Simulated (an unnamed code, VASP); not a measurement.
**Two plane-wave programs on As**

Contents of INCAR:

```
SYSTEM = As
PREC = Accurate
ENCUT = 510
EDIFF = 1E-6
ISMEAR = -1
SIGMA = 0.05
LREAL = .FALSE.
LASPH = .TRUE.
NELM = 200
ALGO = Normal
ISIF = 2
LWAVE = .FALSE.
LCHARG = .TRUE.
MAGMOM = 0 0 0 0 0 0
LORBIT = 11
LSORBIT = .TRUE.
GGA_COMPAT = .FALSE.
LORBMOM = .TRUE.
GGA = PS
LVHAR = .TRUE.
NBANDS = 42
```

Contents of KPOINTS:

```
Automatic mesh
0
G
  7 7 7
  0 0 0
```

Contents of POSCAR:

```
As
1.0
    1.8807968987      1.0858785957      3.5140619945
   -1.8807968987      1.0858785957      3.5140619945
    0.0000000000     -2.1717571915      3.5140619945
As
2
Direct
    0.2260000000      0.2260000000      0.2260000000
    0.7740000000      0.7740000000      0.7740000000
```

File input.yaml:

```yaml
crystal:
  lattice:
    - [1.8807968987, 1.0858785957, 3.5140619945]
    - [-1.8807968987, 1.0858785957, 3.5140619945]
    - [0.0, -2.1717571915, 3.5140619945]
  atoms:
    - { symbol: As, position: [0.226, 0.226, 0.226] }
    - { symbol: As, position: [0.774, 0.774, 0.774] }
hamiltonian:
  xc: pbesol
  pseudopotentials: { kind: paw_fr }
magnetization:
  noncollinear: true
  spin_orbit: true
kpoints:
  mp_grid: { grid: [7, 7, 7] }
  band_path:
    path:
      - [[0.0, 0.0, 0.0], [0.5, 0.0, 0.0], [0.5, 0.2303245873, -0.2303245873]]
      - [[0.7696754127, 0.5, 0.2303245873], [0.5, 0.5, 0.5], [0.0, 0.0, 0.0], [0.3651622936, 0.0, -0.3651622936]]
      - [[0.6348377064, 0.3651622936, 0.0], [0.5, 0.5, 0.0], [0.6348377064, 0.6348377064, 0.2303245873], [0.5, 0.5, 0.5]]
      - [[0.5, 0.0, 0.0], [0.7696754127, 0.3651622936, 0.3651622936]]
    npoints: 14
scf:
  occupations: { method: fermi_dirac, width: 0.05 }
  n_extra_bands: 6
output:
  forces: true
  stress: true
  eigenvalues: true
  fatbands: true
```

Alike in both runs: functional PBEsol; k mesh 7 × 7 × 7; occupations fermi-dirac, width 0.05 eV; non-collinear spin, spin-orbit coupling.

|  | VASP | unnamed code |
| --- | --- | --- |
| version | VASP 6.6.1 | unnamed code |
| potentials or method | VASP PAW PBE potentials, release 64 (As_d) | unnamed-code PAW |
| plane-wave cutoff (eV) | 510 | 420 |
| valence electrons in the cell | 30 | 30 |
| task | single point | band structure |

The unnamed code gave:

| Property | Result |
| --- | --- |
| pressure (GPa) | 0.2 |
| traceless stress, the component that is largest in VASP (GPa) | -0.61 |
| rms of the force components (eV/Å) | 0.192 |

**Question.** What did VASP give for the same quantities?

**Answer.** Pressure (GPa): 0.4; traceless stress, the component that is largest in VASP (GPa): -0.64; rms of the force components (eV/Å): 0.198.

VASP's potentials were made for PBE, not for PBEsol. Atom by atom the forces differ by 0.006 eV/Å (rms over components).

Run times:

|  | VASP | unnamed code |
| --- | --- | --- |
| wall time | not given | 19 s |
| run on | 1 core | 2 threads |
| processor | Intel Xeon 6975P-C (Granite Rapids) | Arm Neoverse V2 |
| launch command | `mpirun -np 1 vasp_ncl > vasp.out` | `dft run input.yaml --threads 2 --pin off --max-ram 5632MiB --backend cpu --events-out ev --progress --plain --runs-dir out` |

Each run was timed once on a host shared with other jobs, which can slow it. A run may also have computed things that aren't shown. The unnamed code was a development build.
